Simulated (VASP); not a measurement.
# NaTi2N3 in VASP: further runs, part 2 of 2

VASP 6.6.1. The steps go on from the part before.

## Step 4: Relaxation of cell and atoms, PBEsol

This run uses another cell than the first one, of 13.27 Å³/atom.

File INCAR:

```
SYSTEM = NaTi2N3
PREC = Accurate
ENCUT = 600
EDIFF = 1E-6
ISMEAR = -1
SIGMA = 0.03
LREAL = .FALSE.
LASPH = .TRUE.
NELM = 80
ALGO = Normal
ISIF = 3
LWAVE = .FALSE.
LCHARG = .FALSE.
GGA = PS
IBRION = 2
NSW = 100
EDIFFG = -0.01
```

File KPOINTS:

```
Automatic mesh
0
G
  9 9 4
  0 0 0
```

File POSCAR:

```
NaTi2N3
1.0
    3.3488174100      0.0000000000      0.0000000000
   -1.6744087000      2.9001609500      0.0000000000
    0.0000000000      0.0000000000      8.1971285700
Na Ti N
1 2 3
Direct
    0.0000000000      0.0000000000      0.0000000000
    0.3333333300      0.6666666700      0.6559942900
    0.6666666700      0.3333333300      0.3440057100
    0.3333333300      0.6666666700      0.1659022100
    0.6666666700      0.3333333300      0.8340977900
    0.0000000000      0.0000000000      0.5000000000
```

Potentials or basis: VASP PAW PBE potentials, release 64 (Na_pv, Ti_sv, N).

Started as:

```console
cat potpaw_PBE.64/Na_pv/POTCAR potpaw_PBE.64/Ti_sv/POTCAR potpaw_PBE.64/N/POTCAR > POTCAR
mpirun -np 1 vasp_std > vasp.out
```

OUTCAR:

```text
SYSTEM = NaTi2N3
   PREC = Accurate
   ENCUT = 600
   EDIFF = 1E-6
   ISMEAR = -1
   LREAL = .FALSE.
   LASPH = .TRUE.
   NELM = 80
   ISIF = 3
   GGA = PS
   IBRION = 2
   NSW = 100
   EDIFFG = -0.01

 ion  position               nearest neighbor table
   1  0.000  0.000  0.000-
   2  0.333  0.667  0.656-   6 2.32   6 2.32   6 2.32
   3  0.667  0.333  0.344-   6 2.32   6 2.32   6 2.32
   4  0.333  0.667  0.166-
   5  0.667  0.333  0.834-
   6  0.000  0.000  0.500-   2 2.32   3 2.32   2 2.32   3 2.32   3 2.32   2 2.32

  LATTYP: Found a hexagonal cell.
 ALAT       =     3.3488174100
 C/A-ratio  =     2.4477681421

  Lattice vectors:

 A1 = (   3.3488174100,   0.0000000000,   0.0000000000)
 A2 = (  -1.6744087000,   2.9001609500,   0.0000000000)
 A3 = (   0.0000000000,   0.0000000000,   8.1971285700)

Analysis of symmetry for initial positions (statically):
=====================================================================
 Subroutine PRICEL returns:
 Original cell was already a primitive cell.

 Routine SETGRP: Setting up the symmetry group for a
 hexagonal supercell.

 Subroutine GETGRP returns: Found 12 space group operations
 (whereof 12 operations were pure point group operations)
 out of a pool of 24 trial point group operations.

The static configuration has the point symmetry D_3d.

Analysis of symmetry for dynamics (positions and initial velocities):
=====================================================================
 Subroutine PRICEL returns:
 Original cell was already a primitive cell.

 Routine SETGRP: Setting up the symmetry group for a
 hexagonal supercell.

 Subroutine GETGRP returns: Found 12 space group operations
 (whereof 12 operations were pure point group operations)
 out of a pool of 24 trial point group operations.

The dynamic configuration has the point symmetry D_3d.

 Subroutine INISYM returns: Found 12 space group operations
 (whereof 12 operations are pure point group operations),
 and found     1 'primitive' translations

----------------------------------------------------------------------------------------

                                     Primitive cell

  volume of cell :      79.6114

  direct lattice vectors                    reciprocal lattice vectors
     3.348817410  0.000000000  0.000000000     0.298612877  0.172404224  0.000000000
    -1.674408700  2.900160950  0.000000000     0.000000000  0.344808449  0.000000000
     0.000000000  0.000000000  8.197128570     0.000000000  0.000000000  0.121993939

  length of vectors
     3.348817410  3.348817408  8.197128570     0.344808449  0.344808449  0.121993939

  position of ions in fractional coordinates (direct lattice)
     0.000000000  0.000000000  0.000000000
     0.333333330  0.666666670  0.655994290
     0.666666670  0.333333330  0.344005710
     0.333333330  0.666666670  0.165902210
     0.666666670  0.333333330  0.834097790
     0.000000000  0.000000000  0.500000000

  ion indices of the primitive-cell ions
   primitive index   ion index
                 1           1
                 2           2
                 3           3
                 4           4
                 5           5
[... 64 lines left out ...]
   PREC   = accura    normal or accurate (medium, high low for compatibility)
   ISTART =      0    job   : 0-new  1-cont  2-samecut
   ICHARG =      2    charge: 1-file 2-atom 10-const
   ISPIN  =      1    spin polarized calculation?
   LNONCOLLINEAR =      F non collinear calculations
   LSORBIT =      F    spin-orbit coupling
   LASPH  =      T    aspherical Exc in radial PAW
   ENCUT  =  600.0 eV  44.10 Ry    6.64 a.u.   6.69  6.69 16.37*2*pi/ulx,y,z
   NELM   =     80;   NELMIN=  2; NELMDL= -5     # of ELM steps
   EDIFF  = 0.1E-05   stopping-criterion for ELM
   LREAL  =      F    real-space projection
   EDIFFG = -.1E-01   stopping-criterion for IOM
   NSW    =    100    number of steps for IOM
   IBRION =      2    ionic relax: 0-MD 1-quasi-New 2-CG
   NFREE  =      1    steps in history (QN), initial steepest desc. (CG)
   ISIF   =      3    stress and relaxation
   ISYM   =      2    0-nonsym 1-usesym 2-fastsym
   POTIM  = 0.5000    time-step for ionic-motion
   TEBEG  =    0.0;   TEEND  =   0.0 temperature during run
   PSTRESS=    0.0 pullay stress
   NELECT =      46.0000    total number of electrons
   NUPDOWN=      -1.0000    fix difference up-down
   EMIN   =  10.00;   EMAX   =-10.00  energy-range for DOS
   EFERMI =   0.00;   METHOD = LEGACY
   ISMEAR =    -1;   SIGMA  =   0.03  broadening in eV -4-tet -1-fermi 0-gaus
   EFERMI_NEDOS =   21; number of points for ismear=-14 and -15
   IALGO  =     38    algorithm
   IMIX   =      4    mixing-type and parameters
     AMIX     =   0.40;   BMIX     =  1.00
     AMIX_MAG =   1.60;   BMIX_MAG =  1.00
  volume/ion in A,a.u.               =      13.27        89.54
  Fermi-wavevector in a.u.,A,eV,Ry     =   1.363544  2.576724 25.296645  1.859251
  Thomas-Fermi vector in A             =   2.489937
   LORBIT       =      0    0 simple, 1 ext, 2 COOP (PROOUT), +10 PAW based schemes
   GGA     = PS    functional components
   LHFCALC =     F    Hartree Fock is set to
   AEXX    =    0.0000 exact exchange contribution
   IVDW    =     0    specifies the selected vdW correction
   LEPSILON=     F    determine dielectric tensor
   LRPA    =     F    only Hartree local field effects (RPA)
 conjugate gradient relaxation of ions
 non-spin polarized calculation
  energy-cutoff  :      600.00
  volume of cell :       79.61
 maximum number of plane-waves:      2708
 NGX is ok and might be reduce to    28

--------------------------------------- Ionic step        1  -------------------------------------------

 number of electron      45.9999988 magnetization

 Free energy of the ion-electron system (eV)
  ---------------------------------------------------
  ext. energy  EPLUGINS =         0.00000000
  ---------------------------------------------------
  free energy    TOTEN  =       -46.32548472 eV

  energy without entropy =      -46.32087941  energy(sigma->0) =      -46.32318207

------------------------ aborting loop because EDIFF is reached ----------------------------------------

  FORCE on cell =-STRESS in cart. coord.  units (eV):
  Direction    XX          YY          ZZ          XY          YZ          ZX
  --------------------------------------------------------------------------------------
  -------------------------------------------------------------------------------------
  Total      -17.1673526    -17.1673526    -16.0662942     -0.0000000     -0.0000000      0.0000000
  in kB     -345.4924755   -345.4924756   -323.3337073     -0.0000006     -0.0000000      0.0000000
  external PRESSURE =    -338.1062195 kB  Pullay stress =       0.0000000 kB
[... 101 lines left out ...]
  FREE ENERGIE OF THE ION-ELECTRON SYSTEM (eV)
  ---------------------------------------------------
  free  energy   TOTEN  =       -51.4020423418 eV

  energy  without entropy=      -51.4020363189  energy(sigma->0) =      -51.40203933

[... ionic steps 4 to 18 ...]

--------------------------------------- Ionic step       19  -------------------------------------------

 number of electron      46.0000001 magnetization

------------------------ aborting loop because EDIFF is reached ----------------------------------------
[... 75 lines left out ...]
--------------------------------------- Ionic step       21  -------------------------------------------

 number of electron      46.0000001 magnetization

 Free energy of the ion-electron system (eV)
  ---------------------------------------------------
  ext. energy  EPLUGINS =         0.00000000
  ---------------------------------------------------
  free energy    TOTEN  =       -52.22628843 eV

  energy without entropy =      -52.22628843  energy(sigma->0) =      -52.22628843

 E-fermi :   7.3076     XC(G=0): -11.8866

 val. band max:        6.7737239599   @ k =   0.0000   0.0000   0.0000
 cond. band min:       7.8586247577   @ k =   0.4444  -0.0000   0.0000
 fundamental gap:      1.0849007978
 Fermi energy:         7.3076382269

 k-point     1 :       0.0000    0.0000    0.0000
  band No.  band energies     occupation
      1     -49.8624      2.00000
      2     -49.8351      2.00000
      3     -26.3763      2.00000
      4     -26.1609      2.00000
      5     -25.9920      2.00000
      6     -25.9920      2.00000
[... 709 lines left out ...]
     26       9.2690      0.00000
     27       9.6770      0.00000

 [... further k-points ...]

------------------------ aborting loop because EDIFF is reached ----------------------------------------

  FORCE on cell =-STRESS in cart. coord.  units (eV):
  Direction    XX          YY          ZZ          XY          YZ          ZX
  --------------------------------------------------------------------------------------
  -------------------------------------------------------------------------------------
  Total       -0.0134349     -0.0134349     -0.0169158     -0.0000000      0.0000000     -0.0000000
  in kB       -0.3430575     -0.3430575     -0.4319431     -0.0000000      0.0000000     -0.0000000
  external PRESSURE =      -0.3726860 kB  Pullay stress =       0.0000000 kB
[... 21 lines left out ...]
  FREE ENERGIE OF THE ION-ELECTRON SYSTEM (eV)
  ---------------------------------------------------
  free  energy   TOTEN  =       -52.2262884306 eV

  energy  without entropy=      -52.2262884298  energy(sigma->0) =      -52.22628843

 reached required accuracy - stopping structural energy minimisation
```

Run time: 41 min. Hardware: 1 thread of Oxide Virtual Turin-like, shared host; peak memory 0.27 GiB.

Results:

```
Free energy                           : -52.2263 eV
Relaxed volume                        : 10.46 Å³/atom
Relaxed cell                          : a = 3.009 Å, b = 3.009 Å, c = 8.001 Å, α = 90.00°, β = 90.00°, γ = 120.00°
Space group after relaxing (to 0.1 Å) : P-3m1 (No. 164)
Energy gained by relaxing             : 983.5 meV/atom
Ionic steps                           : 21
Pressure after relaxing               : 0.0 GPa
Largest force after relaxing          : 0.007 eV/Å
Band gap on the k mesh                : 1.08 eV (least direct gap 1.38 eV)
```

Forces on the atoms (eV/Å):
```
Na   0.000  0.000  0.000
Ti   0.000  0.000  0.003
Ti   0.000  0.000 -0.003
N    0.000  0.000  0.007
N    0.000  0.000 -0.007
N    0.000  0.000  0.000
```

The path:
```tsv
step	energy change (eV)	largest force (eV/Å)	pressure (GPa)	volume (Å³)
1	0.0000	5.1741	-33.81	79.61
2	-4.3815	0.3870	47.82	51.51
3	-5.0766	2.9221	9.44	57.18
4	-5.0808	2.7196	12.33	56.62
5	-5.3137	3.7895	12.82	59.26
6	-5.5315	1.6111	11.44	58.18
7	-5.7373	0.8225	-8.41	64.19
8	-5.7577	0.7859	-4.40	62.71
9	-5.8722	0.4727	-1.30	62.31
10	-5.8894	0.3764	0.58	62.08
11	-5.8984	0.1710	1.10	62.34
12	-5.8985	0.1497	1.04	62.33
13	-5.8998	0.0336	-0.90	62.98
14	-5.9004	0.0677	-0.22	62.74
15	-5.9007	0.0274	-0.03	62.70
16	-5.9007	0.0281	-0.03	62.70
17	-5.9008	0.0078	0.16	62.67
18	-5.9008	0.0040	0.15	62.67
19	-5.9008	0.0101	0.01	62.73
20	-5.9008	0.0105	0.02	62.73
21	-5.9008	0.0067	-0.04	62.74
```

Final structure:
```xyz
6
Lattice="3.0092 0.0000 0.0000 -1.5046 2.6061 0.0000 0.0000 0.0000 8.0009" Properties=species:S:1:pos:R:3 pbc="T T T"
Na    3.0092    0.0000    0.0000
Ti    0.0000    1.7374    5.3112
Ti    1.5046    0.8687    2.6897
N     0.0000    1.7374    1.7489
N     1.5046    0.8687    6.2520
N     3.0092    0.0000    4.0004
```

Caveat: the volume moved by over 15 % at a fixed basis, so the end points are rough; the PAW data sets were made with another functional, which shifts forces and pressure a little. A k mesh can miss the band edges.

## Step 5: The runs side by side

| task | cell | k mesh | cutoff (eV) | smearing | gap on the mesh (eV) | pressure (GPa) | largest force (eV/Å) |
| --- | --- | --- | --- | --- | --- | --- | --- |
| single point | a = 3.009, b = 3.009, c = 7.997 Å, angles 90.0, 90.0, 120.0°, 6 atoms, atomic positions A | 6 × 6 × 2 | 520 | fermi-dirac 0.05 eV | 1.05 | 0.4 | 0.03 |
| single point | a = 3.008, b = 3.008, c = 8.001 Å, angles 90.0, 90.0, 120.0°, 6 atoms, atomic positions A | 9 × 9 × 4 | 520 | fermi-dirac 0.03 eV | 1.09 | 0.4 | 0.03 |
| relaxation of cell and atoms | relaxed from a = 3.349, b = 3.349, c = 8.197 Å, angles 90.0, 90.0, 120.0°, 6 atoms, atomic positions B | 9 × 9 × 4 | 600 | fermi-dirac 0.03 eV | 1.08 | 0.0 | 0.01 |

Alike in all rows: level PBEsol; potentials or basis VASP PAW PBE potentials, release 64 (Na_pv, Ti_sv, N); no spin polarisation.

Caveats: the PAW data sets were made with another functional, which shifts forces and pressure a little; the volume moved by over 15 % at a fixed basis, so the end points are rough (at least some runs).

Absolute energies hang on the potentials; compare differences alone.
